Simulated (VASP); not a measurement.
# CoSi2 in VASP: notebook, part 2 of 2

VASP 6.6.1. Earlier steps stand in the parts before.

## (4) Single point, PBE (uniaxial strain along a: -1.5 %, then relaxed in part)

File INCAR:

```
PREC = Accurate
ENCUT = 520
EDIFF = 1E-6
ISMEAR = 0
SIGMA = 0.1
LREAL = F
LASPH = T
NELM = 60
ALGO = Normal
ISIF = 2
LWAVE = F
LCHARG = T
GGA = PE
LELF = T
LVHAR = T
NBANDS = 26
```

File KPOINTS:

```
regular mesh
0
Gamma
  10 10 8
```

File POSCAR:

```
CoSi2
1.0
    2.6397399745      2.6397399745      0.0000000000
   -2.6812833212      2.6812833212      0.0000000000
    0.0000000000      0.0000000000      5.4115618799
Co Si
2 4
Direct
    0.0000000000      0.0000000000      0.0000000000
    0.5000000000      0.5000000000      0.5000000000
    0.0000000000      0.5000000000      0.7523976079
    0.5000000000      0.0000000000      0.7476023921
    0.5000000000      0.0000000000      0.2523976079
    0.0000000000      0.5000000000      0.2476023921
```

Potentials or basis: VASP PAW PBE potentials, release 64 (Co, Si).

Run with:

```
$ cat potpaw_PBE.64/Co/POTCAR potpaw_PBE.64/Si/POTCAR > POTCAR
$ mpirun -np 1 vasp_std > vasp.out
```

OUTCAR:

```text
PREC = Accurate
   ENCUT = 520
   EDIFF = 1E-6
   ISMEAR = 0
   LREAL = F
   LASPH = T
   NELM = 60
   ISIF = 2
   GGA = PE

 ion  position               nearest neighbor table
   1  0.000  0.000  0.000-   4 2.31   5 2.31   4 2.31   5 2.31   3 2.32   6 2.32   3 2.32   6 2.32

   2  0.500  0.500  0.500-   3 2.31   6 2.31   3 2.31   6 2.31   4 2.32   5 2.32   5 2.32   4 2.32

   3  0.000  0.500  0.752-   2 2.31   2 2.31   1 2.32   1 2.32   4 2.66   4 2.66   4 2.66   4 2.66
                             6 2.68   6 2.73
   4  0.500  0.000  0.748-   1 2.31   1 2.31   2 2.32   2 2.32   3 2.66   3 2.66   3 2.66   3 2.66
                             5 2.68   5 2.73
   5  0.500  0.000  0.252-   1 2.31   1 2.31   2 2.32   2 2.32   6 2.66   6 2.66   6 2.66   6 2.66
                             4 2.68   4 2.73
   6  0.000  0.500  0.248-   2 2.31   2 2.31   1 2.32   1 2.32   5 2.66   5 2.66   5 2.66   5 2.66
                             3 2.68   3 2.73

  LATTYP: Found a simple orthorhombic cell.
 ALAT       =     3.7331560731
 B/A-ratio  =     1.0157376662
 C/A-ratio  =     1.4495943309

  Lattice vectors:

 A1 = (   2.6397399745,   2.6397399745,   0.0000000000)
 A2 = (  -2.6812833212,   2.6812833212,   0.0000000000)
 A3 = (   0.0000000000,   0.0000000000,   5.4115618799)

Analysis of symmetry for initial positions (statically):
=====================================================================
 Subroutine PRICEL returns following result:

  LATTYP: Found a body centered orthorhombic cell.
 ALAT       =     3.7331560731
 B/A-ratio  =     1.0157376662
 C/A-ratio  =     1.4495943309

  Lattice vectors:

 A1 = (   0.0207716733,  -2.6605116479,  -2.7057809400)
 A2 = (  -0.0207716733,   2.6605116479,  -2.7057809400)
 A3 = (   2.6605116479,  -0.0207716733,   2.7057809400)

   2 primitive cells build up your supercell.

 Routine SETGRP: Setting up the symmetry group for a
 simple orthorhombic supercell.

 Subroutine GETGRP returns: Found  8 space group operations
 (whereof  8 operations were pure point group operations)
 out of a pool of  8 trial point group operations.

The static configuration has the point symmetry D_2h.

Analysis of symmetry for dynamics (positions and initial velocities):
=====================================================================
 Subroutine PRICEL returns following result:

  LATTYP: Found a body centered orthorhombic cell.
 ALAT       =     3.7331560731
 B/A-ratio  =     1.0157376662
 C/A-ratio  =     1.4495943309

  Lattice vectors:

 A1 = (   0.0207716733,  -2.6605116479,  -2.7057809400)
 A2 = (  -0.0207716733,   2.6605116479,  -2.7057809400)
 A3 = (   2.6605116479,  -0.0207716733,   2.7057809400)

   2 primitive cells build up your supercell.

 Routine SETGRP: Setting up the symmetry group for a
 simple orthorhombic supercell.

 Subroutine GETGRP returns: Found  8 space group operations
 (whereof  8 operations were pure point group operations)
 out of a pool of  8 trial point group operations.

The dynamic configuration has the point symmetry D_2h.
[... 50 lines left out ...]

 Subroutine IBZKPT returns following result:
 ===========================================

 Found    180 irreducible k-points:

 Following reciprocal coordinates:
            Coordinates               Weight
  0.000000  0.000000  0.000000      1.000000
  0.100000  0.000000  0.000000      2.000000
  0.200000  0.000000  0.000000      2.000000
  0.300000  0.000000  0.000000      2.000000
  0.400000  0.000000  0.000000      2.000000
  0.500000  0.000000  0.000000      1.000000
[... 16 lines left out ...]
  0.400000  0.300000  0.000000      4.000000
  0.500000  0.300000  0.000000      2.000000
 [... further k-points ...]
   k-points           NKPTS =    180   k-points in BZ     NKDIM =    180   number of bands    NBANDS=     26
   number of dos      NEDOS =    301   number of ions     NIONS =      6
   total plane-waves  NPLWV =  31360
   dimension x,y,z NGX =    28 NGY =   28 NGZ =   40
   dimension x,y,z NGXF=    56 NGYF=   56 NGZF=   80
   ions per type =               2   4
   NGX,Y,Z   is equivalent  to a cutoff of  12.47, 12.28, 12.29 a.u.
   NGXF,Y,Z  is equivalent  to a cutoff of  24.94, 24.55, 24.58 a.u.
 SYSTEM =  unknown system
   PREC   = accura    normal or accurate (medium, high low for compatibility)
   ISTART =      0    job   : 0-new  1-cont  2-samecut
   ICHARG =      2    charge: 1-file 2-atom 10-const
   ISPIN  =      1    spin polarized calculation?
   LNONCOLLINEAR =      F non collinear calculations
   LSORBIT =      F    spin-orbit coupling
   LASPH  =      T    aspherical Exc in radial PAW
   ENCUT  =  520.0 eV  38.22 Ry    6.18 a.u.   6.94  7.05 10.06*2*pi/ulx,y,z
   NELM   =     60;   NELMIN=  2; NELMDL= -5     # of ELM steps
   EDIFF  = 0.1E-05   stopping-criterion for ELM
   LREAL  =      F    real-space projection
   EDIFFG = 0.1E-04   stopping-criterion for IOM
   NSW    =      0    number of steps for IOM
   IBRION =     -1    ionic relax: 0-MD 1-quasi-New 2-CG
   NFREE  =      0    steps in history (QN), initial steepest desc. (CG)
   ISIF   =      2    stress and relaxation
   ISYM   =      2    0-nonsym 1-usesym 2-fastsym
   POTIM  = 0.5000    time-step for ionic-motion
   TEBEG  =    0.0;   TEEND  =   0.0 temperature during run
   PSTRESS=    0.0 pullay stress
   NELECT =      34.0000    total number of electrons
   NUPDOWN=      -1.0000    fix difference up-down
   EMIN   =  10.00;   EMAX   =-10.00  energy-range for DOS
   EFERMI =   0.00;   METHOD = LEGACY
   ISMEAR =     0;   SIGMA  =   0.10  broadening in eV -4-tet -1-fermi 0-gaus
   EFERMI_NEDOS =   21; number of points for ismear=-14 and -15
   IALGO  =     38    algorithm
   IMIX   =      4    mixing-type and parameters
     AMIX     =   0.40;   BMIX     =  1.00
     AMIX_MAG =   1.60;   BMIX_MAG =  1.00
  volume/ion in A,a.u.               =      12.77        86.16
  Fermi-wavevector in a.u.,A,eV,Ry     =   1.248770  2.359832 21.217271  1.559425
  Thomas-Fermi vector in A             =   2.382841
   LORBIT       =      0    0 simple, 1 ext, 2 COOP (PROOUT), +10 PAW based schemes
   GGA     = PE    functional components
   LHFCALC =     F    Hartree Fock is set to
   AEXX    =    0.0000 exact exchange contribution
   IVDW    =     0    specifies the selected vdW correction
   LEPSILON=     F    determine dielectric tensor
   LRPA    =     F    only Hartree local field effects (RPA)
 non-spin polarized calculation
 Gauss-broadening in eV      SIGMA  =   0.10
  energy-cutoff  :      520.00
  volume of cell :       76.60
 maximum number of plane-waves:      2088
 NGX is ok and might be reduce to    28
   NGX = 13   NGY = 15   NGZ = 21

 number of electron      33.9999996 magnetization

 Free energy of the ion-electron system (eV)
  ---------------------------------------------------
  ext. energy  EPLUGINS =         0.00000000
  ---------------------------------------------------
  free energy    TOTEN  =       -38.58957802 eV

  energy without entropy =      -38.58169914  energy(sigma->0) =      -38.58563858

 E-fermi :  10.1185     XC(G=0): -11.7596

 val. band max:       10.1180963102   @ k =   0.0000   0.2000   0.1250
 cond. band min:      10.1228846611   @ k =   0.4000   0.0000   0.3750
 fundamental gap:      0.0047883509
 Fermi energy:        10.1185310256

 k-point     1 :       0.0000    0.0000    0.0000
  band No.  band energies     occupation
      1      -3.0168      2.00000
      2       0.8994      2.00000
      3       2.9125      2.00000
      4       3.8336      2.00000
      5       5.9691      2.00000
      6       6.0650      2.00000
[... 685 lines left out ...]
     25      18.6476      0.00000
     26      18.6476      0.00000

 [... further k-points ...]

------------------------ aborting loop because EDIFF is reached ----------------------------------------

  FORCE on cell =-STRESS in cart. coord.  units (eV):
  Direction    XX          YY          ZZ          XY          YZ          ZX
  --------------------------------------------------------------------------------------
  -------------------------------------------------------------------------------------
  Total        0.6037733      0.6037733     -0.0456753      0.6567216      0.0000000      0.0000000
  in kB       12.6278095     12.6278095     -0.9552897     13.7352124      0.0000000      0.0000000
  external PRESSURE =       8.1001098 kB  Pullay stress =       0.0000000 kB

 VOLUME and BASIS-vectors are now :
 -----------------------------------------------------------------------------
  energy-cutoff  :      520.00
  volume of cell :       76.60
      direct lattice vectors                 reciprocal lattice vectors
     2.639739974  2.639739974  0.000000000     0.189412595  0.189412595  0.000000000
    -2.681283321  2.681283321  0.000000000    -0.186477869  0.186477869  0.000000000
     0.000000000  0.000000000  5.411561880     0.000000000  0.000000000  0.184789534

 POSITION                                       TOTAL-FORCE (eV/Angst)
 -----------------------------------------------------------------------------------
      0.00000      0.00000      0.00000        -0.000000      0.000000      0.000000
     -0.02077      2.66051      2.70578         0.000000     -0.000000     -0.000000
     -1.34064      1.34064      4.07165        -0.000000      0.000000      0.000712
      1.31987      1.31987      4.04570         0.000000      0.000000     -0.000712
      1.31987      1.31987      1.36587        -0.000000      0.000000      0.000712
     -1.34064      1.34064      1.33992         0.000000      0.000000     -0.000712
 -----------------------------------------------------------------------------------
    total drift:                               -0.000000      0.000000      0.000000

  FREE ENERGIE OF THE ION-ELECTRON SYSTEM (eV)
  ---------------------------------------------------
  free  energy   TOTEN  =       -38.5895780196 eV

  energy  without entropy=      -38.5816991416  energy(sigma->0) =      -38.58563858
```

OSZICAR:

```text
N       E                     dE             d eps       ncg     rms          rms(c)
DAV:   1     0.190120155135E+03    0.19012E+03   -0.14026E+04  9360   0.132E+03
DAV:   2    -0.273383044418E+02   -0.21746E+03   -0.20399E+03  9394   0.288E+02
DAV:   3    -0.409746793641E+02   -0.13636E+02   -0.13016E+02 11786   0.834E+01
DAV:   4    -0.414091357266E+02   -0.43446E+00   -0.43120E+00 11626   0.141E+01
DAV:   5    -0.414255834721E+02   -0.16448E-01   -0.16434E-01 13146   0.278E+00    0.203E+01
DAV:   6    -0.485502047772E+02   -0.71246E+01   -0.57988E+01 11720   0.126E+02    0.252E+01
DAV:   7    -0.384915356592E+02    0.10059E+02   -0.26693E+01 11380   0.103E+02    0.550E+00
DAV:   8    -0.387147612264E+02   -0.22323E+00   -0.35128E+00 11076   0.984E+00    0.355E+00
DAV:   9    -0.385908892116E+02    0.12387E+00   -0.31543E-01 11856   0.896E+00    0.877E-01
DAV:  10    -0.385900571657E+02    0.83205E-03   -0.23580E-02 11780   0.125E+00    0.385E-01
DAV:  11    -0.385895633203E+02    0.49385E-03   -0.36351E-03 12234   0.914E-01    0.109E-01
DAV:  12    -0.385896017226E+02   -0.38402E-04   -0.54978E-04 12338   0.347E-01    0.549E-02
DAV:  13    -0.385895783921E+02    0.23330E-04   -0.76975E-05 13908   0.127E-01    0.258E-02
DAV:  14    -0.385895774945E+02    0.89768E-06   -0.14018E-05 14400   0.402E-02    0.651E-03
DAV:  15    -0.385895780196E+02   -0.52510E-06   -0.66710E-07  5780   0.669E-03
   1 F= -.38589578E+02 E0= -.38585639E+02  d E =-.787888E-02
```

Wall time 5.8 min (1 thread of Intel Xeon 8259CL, shared host); peak memory 0.4 GiB.

Results:

* Free energy: -38.5896 eV
* Pressure: 0.8 GPa
* Band gap on the k mesh: zero (bands 17 and 18 overlap by 3.14 eV)

Caveat: the cell differs from its parent crystal (uniaxial strain along a: -1.5 %, then relaxed in part); the run has no spin polarisation.

## (5) Single point, PBE (uniaxial strain along a: +1.5 %, then relaxed in part)

File INCAR:

```
SYSTEM = CoSi2
PREC = Accurate ; ENCUT = 520
EDIFF = 1E-7 ; ISMEAR = 0
SIGMA = 0.1 ; LREAL = .FALSE.
LASPH = .TRUE. ; NELM = 60
ALGO = Normal ; ISIF = 2
LWAVE = .FALSE. ; LCHARG = .FALSE.
GGA = PE ; NBANDS = 26
```

File KPOINTS:

```
Automatic mesh
0
G
  10 10 8
  0 0 0
```

File POSCAR:

```
CoSi2
1.0
    2.7201381463      2.7201381463      0.0000000000
   -2.6745074199      2.6745074199      0.0000000000
    0.0000000000      0.0000000000      5.3233592658
Co Si
2 4
Direct
    0.0000000000      0.0000000000      0.0000000000
    0.5000000000      0.5000000000      0.5000000000
    0.0000000000      0.5000000000      0.7475433837
    0.5000000000      0.0000000000      0.7524566163
    0.5000000000      0.0000000000      0.2475433837
    0.0000000000      0.5000000000      0.2524566163
```

Run with:

```
$ cat potpaw_PBE.64/Co/POTCAR potpaw_PBE.64/Si/POTCAR > POTCAR
$ mpirun -np 1 vasp_std > vasp.out
```

Run time: 6.6 min. Hardware: 1 thread of Intel Xeon 8259CL, shared host; peak memory 0.4 GiB.

Results (log left out):

| Quantity | Value |
| --- | --- |
| Free energy | -38.5862 eV |
| Pressure | -1.2 GPa |
| Band gap on the k mesh | zero (bands 17 and 18 overlap by 2.92 eV) |

Stress tensor (GPa, compression positive):
```
-1.71 -1.57  0.00
-1.57 -1.71  0.00
 0.00  0.00 -0.13
```

Levels at points of the mesh, in eV from the Fermi level:
```csv
k point,band 15,band 16,band 17,band 18,band 19,band 20
"(0.00, 0.00, 0.00)",-1.31,0.68,1.48,2.91,3.24,3.27
"(0.50, 0.00, 0.00)",-1.00,-1.00,0.32,0.32,2.54,2.54
"(0.00, 0.50, 0.00)",-1.02,-1.02,0.19,0.19,2.29,2.29
"(0.50, 0.50, 0.00)",-1.86,-1.86,-1.29,-1.29,1.59,1.59
"(0.00, 0.00, 0.50)",-0.24,-0.24,-0.13,-0.13,1.32,1.32
"(0.50, 0.00, 0.50)",-0.47,-0.47,-0.37,-0.37,2.79,2.79
"(0.00, 0.50, 0.50)",-0.62,-0.62,-0.35,-0.35,2.60,2.60
"(0.50, 0.50, 0.50)",-1.42,-1.42,-0.63,-0.63,3.63,3.63
```

Caveat: the cell differs from its parent crystal (uniaxial strain along a: +1.5 %, then relaxed in part); the run has no spin polarisation.

## (6) Single point, PBE (uniaxial strain along a: +1.5 %)

File INCAR:

```
PREC     = Accurate       # precision mode
ENCUT    = 520            # plane-wave cutoff, eV
EDIFF    = 1E-7           # SCF threshold, eV
ISMEAR   = 0              # smearing method
SIGMA    = 0.1            # smearing width, eV
LREAL    = F              # projectors in reciprocal space
LASPH    = T              # aspherical terms in the spheres
NELM     = 100            # most SCF steps
ALGO     = Normal         # electronic algorithm
ISIF     = 2              # what is computed and relaxed
LWAVE    = F              # write WAVECAR
LCHARG   = T              # write CHGCAR
GGA      = PE             # functional
LELF     = T              # ELF
LVHAR    = T            
NBANDS   = 26             # bands
```

File KPOINTS:

```
Automatic mesh
0
Gamma
  10 10 8
```

File POSCAR:

```
CoSi2
1.0
    2.7201381463      2.7201381463      0.0000000000
   -2.6698892889      2.6698892889      0.0000000000
    0.0000000000      0.0000000000      5.3397785778
Co Si
2 4
Direct
    0.0000000000      0.0000000000      0.0000000000
    0.5000000000      0.5000000000      0.5000000000
    0.0000000000      0.5000000000      0.7500000000
    0.5000000000      0.0000000000      0.7500000000
    0.5000000000      0.0000000000      0.2500000000
    0.0000000000      0.5000000000      0.2500000000
```

Potentials or basis: VASP PAW PBE potentials, release 64 (Co, Si).

Run with:

```
$ cat potpaw_PBE.64/Co/POTCAR potpaw_PBE.64/Si/POTCAR > POTCAR
$ mpirun -np 1 vasp_std > vasp.out
```

Run time: 6.7 min. Hardware: 1 thread of Intel Xeon 8259CL, shared host; peak memory 0.4 GiB.

It converged, with:

```
Free energy            : -38.5811 eV
Pressure               : -1.4 GPa
Largest force          : 0.161 eV/Å
Band gap on the k mesh : zero (bands 17 and 18 overlap by 2.95 eV)
```

Forces on the atoms (eV/Å):
```
Co   0.000  0.000  0.000
Co   0.000  0.000  0.000
Si   0.000  0.000 -0.161
Si   0.000  0.000  0.161
Si   0.000  0.000 -0.161
Si   0.000  0.000  0.161
```

Stress tensor (GPa, compression positive):
```
-1.78 -2.74  0.00
-2.74 -1.78  0.00
 0.00  0.00 -0.63
```

Levels at points of the mesh, in eV from the Fermi level:
```csv
k point,band 14,band 15,band 16,band 17,band 18,band 19,band 20,band 21
"(0.00, 0.00, 0.00)",-1.83,-1.30,0.67,1.50,2.93,3.30,3.31,3.34
"(0.50, 0.00, 0.00)",-1.47,-1.00,-1.00,0.31,0.31,2.54,2.54,4.28
"(0.00, 0.50, 0.00)",-1.48,-1.04,-1.04,0.23,0.23,2.33,2.33,4.09
"(0.50, 0.50, 0.00)",-1.89,-1.88,-1.88,-1.29,-1.29,1.57,1.57,2.95
"(0.00, 0.00, 0.50)",-0.34,-0.25,-0.25,-0.16,-0.16,1.33,1.33,3.28
"(0.50, 0.00, 0.50)",-1.58,-0.39,-0.39,-0.39,-0.39,2.76,2.76,3.44
"(0.00, 0.50, 0.50)",-1.58,-0.58,-0.58,-0.45,-0.45,2.61,2.61,3.33
"(0.50, 0.50, 0.50)",-1.94,-1.42,-1.42,-0.64,-0.64,3.60,3.60,3.69
```

Caveat: the cell differs from its parent crystal (uniaxial strain along a: +1.5 %); the run has no spin polarisation. Spin polarisation is off, so any magnetic state and its effect on volume and gap are missing.

## (7) Summary

| cell | gap on the mesh (eV) | pressure (GPa) | largest force (eV/Å) |
| --- | --- | --- | --- |
| a = 3.847, b = 3.847, c = 5.269 Å, 6 atoms, atomic positions A | none | -2.3 | - |
| a = 3.733, b = 3.804, c = 5.380 Å, 6 atoms, atomic positions A | none | 1.3 | 0.17 |
| a = 3.733, b = 3.792, c = 5.412 Å, 6 atoms, atomic positions B | none | 0.8 | - |
| a = 3.847, b = 3.782, c = 5.323 Å, 6 atoms, atomic positions C | none | -1.2 | - |
| a = 3.847, b = 3.776, c = 5.340 Å, 6 atoms, atomic positions A | none | -1.4 | 0.16 |

Alike in all rows: task single point; level PBE; potentials or basis VASP PAW PBE potentials, release 64 (Co, Si); no spin polarisation; k mesh 10 × 10 × 8; cutoff (eV) 520; smearing gaussian 0.1 eV.

Caveats: the run has no spin polarisation.

Absolute energies hang on the potentials; compare differences alone.
